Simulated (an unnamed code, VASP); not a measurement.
**Two plane-wave programs on Zn**

Contents of INCAR:

```
SYSTEM = Zn
PREC = Accurate ; ENCUT = 520
EDIFF = 1E-7 ; ISMEAR = 0
SIGMA = 0.15 ; LREAL = .FALSE.
LASPH = .TRUE. ; NELM = 80
ALGO = Fast ; ISIF = 2
LWAVE = .FALSE. ; LCHARG = .FALSE.
GGA = PE ; NBANDS = 12
```

The input KPOINTS:

```
regular mesh
0
G
  22 22 22
  0 0 0
```

File POSCAR:

```
Zn
1.0
   -0.2516908815      1.8468990139      1.8468990139
    1.8468990139     -0.2516908815      1.8468990139
    1.8468990139      1.8468990139     -0.2516908815
Zn
1
Direct
    0.0000000000      0.0000000000      0.0000000000
```

Input for the unnamed code:

```yaml
crystal:
  lattice:
    - [-0.2516908815, 1.8468990139, 1.8468990139]
    - [1.8468990139, -0.2516908815, 1.8468990139]
    - [1.8468990139, 1.8468990139, -0.2516908815]
  atoms:
    - { symbol: Zn, position: [0.0, 0.0, 0.0] }
basis:
  ecutwfc: 520.0
kpoints:
  mp_grid: { grid: [22, 22, 22] }
hamiltonian:
  xc: pbe
scf:
  occupations: { method: gaussian, width: 0.15 }
output:
  forces: true
  stress: true
  eigenvalues: true
  write_density: true
  write_potential: true
  elf: true
  volumetric_format: npy
```

Alike in both runs: task single point; functional PBE; k mesh 22 × 22 × 22; occupations gaussian, width 0.15 eV; no spin polarisation.

```csv
,VASP,unnamed code
version,VASP 6.6.1,unnamed code
potentials or method,"VASP PAW PBE potentials, release 64 (Zn)","scalar-relativistic, plane waves, PAW"
plane-wave cutoff (eV),520,520
valence electrons in the cell,12,12
```

|  | VASP | unnamed code | unnamed code less VASP |
| --- | --- | --- | --- |
| gap on the k mesh at the Fermi level (eV) | none | none | - |
| pressure (GPa) | 3.4 | 3.0 | -0.43 |
| traceless stress, the component that is largest in VASP (GPa) | 3.27 | 3.21 | -0.060 |

A gap of «none» marks a metal or a gap that the smearing closes. The functional is the same, so the differences come from potentials, cutoffs and numerics.

Run times:

|  | unnamed code | VASP |
| --- | --- | --- |
| wall time | 13 s | not given |
| run on | 1 thread | 1 core |
| processor | Arm Neoverse V2 | Intel Xeon Platinum 8259CL (Skylake/Cascade Lake) |
| launch command | `dft run input.yaml --threads 1 --pin off --max-ram 2048MiB --backend cpu --events-out ev --progress --plain --runs-dir out` | `mpirun -np 1 vasp_std > vasp.out` |

Each run was timed once on a shared host, so it is rough. A run may also have computed things that aren't shown. The unnamed code was a development build.
